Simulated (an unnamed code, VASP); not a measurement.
# In in VASP and in the unnamed code

```
In
1.0
     3.35494    0.00000    0.00000
    -1.67747    2.90546    0.00000
     0.00000    0.00000    5.69155
In
2
Direct
  0.33333 0.66667 0.25000
  0.66667 0.33333 0.75000
```

Alike in both runs: functional PBE; k mesh 14 × 14 × 8; occupations fermi-dirac, width 0.05 eV; no spin polarisation.

The unnamed code relaxed the structure, and its values are those at the end. VASP's run is a single point on that final structure, the one shown.

|  | VASP | unnamed code |
| --- | --- | --- |
| version | VASP 6.6.1 | unnamed code |
| potentials or method | VASP PAW PBE potentials, release 64 (In_d), cutoff 520 eV | all-electron LAPW, non-relativistic |

|  | VASP | unnamed code | unnamed code less VASP |
| --- | --- | --- | --- |
| pressure (GPa) | -0.1 | 0.0 | +0.06 |

The unnamed code ran all-electron here, and VASP with PAW potentials.

Cost of the runs:

|  | VASP | unnamed code |
| --- | --- | --- |
| wall time | not given | 125 s |
| run on | 1 core | 1 thread |
| processor | AMD EPYC 9R45 (Zen 5) | Arm Neoverse V1 |
| launch command | `mpirun -np 1 vasp_std > vasp.out` | `dft run input.yaml --threads 1 --pin off --max-ram 3072MiB --backend cpu --events-out ev --progress --plain --runs-dir out` |

Each run was timed once on a shared host, so it is rough. The unnamed code's time covers its whole relaxation, of 6 steps. The unnamed code was a development build. These times show the scale of the cost.
